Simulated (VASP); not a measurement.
**RbSrCl3: single point with LDA**

Crystal: RbSrCl3.

```xyz
5
Lattice="5.7713 0.0000 0.0000 0.0000 5.7713 0.0000 0.0000 0.0000 5.7713" Properties=species:S:1:pos:R:3 pbc="T T T"
Rb    2.8856    2.8856    2.8856
Sr    0.0000    0.0000    0.0000
Cl    2.8856    0.0000    0.0000
Cl    0.0000    2.8856    0.0000
Cl    0.0000    0.0000    2.8856
```

* Program: VASP 6.6.1
* Task: single point
* Functional: LDA
* Potentials or basis: VASP PAW LDA potentials, release 64 (Rb_sv, Sr_sv, Cl)
* Cutoff: 500 eV
* k mesh: 4 × 4 × 4
* Occupations: gaussian, width 0.01 eV
* Spin: no spin polarisation
* Dipole correction: no
* Further INCAR settings: ALGO = Normal; EDIFF = 1e-06; NBANDS = 28

| Quantity | Value |
| --- | --- |
| Pressure | -2.8 GPa |
| Band gap on the k mesh | 4.14 eV (least direct gap 4.37 eV) |

Levels at points of the mesh, in eV from the valence-band top:
```csv
k point,band 16,band 17,band 18,band 19,band 20,band 21,band 22,band 23,band 24,band 25
"(0.00, 0.00, 0.00)",-0.38,-0.38,-0.22,-0.22,-0.22,4.14,5.75,5.75,5.75,6.53
"(0.50, 0.00, 0.00)",-0.61,-0.61,-0.47,-0.29,-0.29,5.75,5.99,6.00,6.85,6.85
"(0.50, 0.50, 0.00)",-0.64,-0.64,-0.57,-0.57,-0.01,6.53,6.88,6.88,6.95,7.31
"(0.50, 0.50, 0.50)",-1.18,-1.18,0.00,0.00,0.00,5.96,6.78,6.78,6.78,7.91
```

Wall time 67 s on 1 thread of Intel Xeon 8481C (shared host), peak memory 0.24 GiB.

A k mesh can miss the band edges.
